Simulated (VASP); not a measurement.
GaIr, 2 atoms in the cell. The structure is orthorhombic, space group Amm2 (No. 38). Conventional cell: a = 3.004 Å, b = 4.248 Å, c = 4.248 Å, α = 90.00°, β = 90.00°, γ = 90.00°. Within 3.1 Å of Ga (site symmetry mm2) lie 8 Ir at 2.27 to 2.96 Å and 6 Ga at 3.00 Å. Ir (site symmetry mm2) has 8 Ga at 2.27 to 2.96 Å and 6 Ir at 3.00 Å within 3.1 Å.  This cell differs from its parent crystal: atom 2 (Ir) moved by (-0.300, -0.300) A along y and z.

| Item | Value |
| --- | --- |
| Program | VASP 6.6.1 |
| Task | single point |
| Functional | LDA |
| Potentials or basis | VASP PAW LDA potentials, release 64 (Ga_d, Ir) |
| Cutoff | 520 eV |
| k mesh | 16 × 16 × 16 |
| Occupations | gaussian, width 0.15 eV |
| Spin | no spin polarisation |
| Dipole correction | no |
| Further INCAR settings | ALGO = Normal; EDIFF = 1e-06; NBANDS = 18 |

Potentials or basis: VASP PAW LDA potentials, release 64 (Ga_d, Ir).

Launch:

```console
$ cat potpaw_LDA.64/Ga_d/POTCAR potpaw_LDA.64/Ir/POTCAR > POTCAR
$ mpirun -np 1 vasp_std > vasp.out
```

Hardware: 1 thread of Intel(R) Xeon(R) 6975P-C (Granite Rapids), on a shared host.

Estimate the wall time of this run.

Wall time 69 s on 1 thread of Intel(R) Xeon(R) 6975P-C (Granite Rapids), on a shared host, peak memory 0.41 GiB. Counts: scf iterations 12, k points 657.
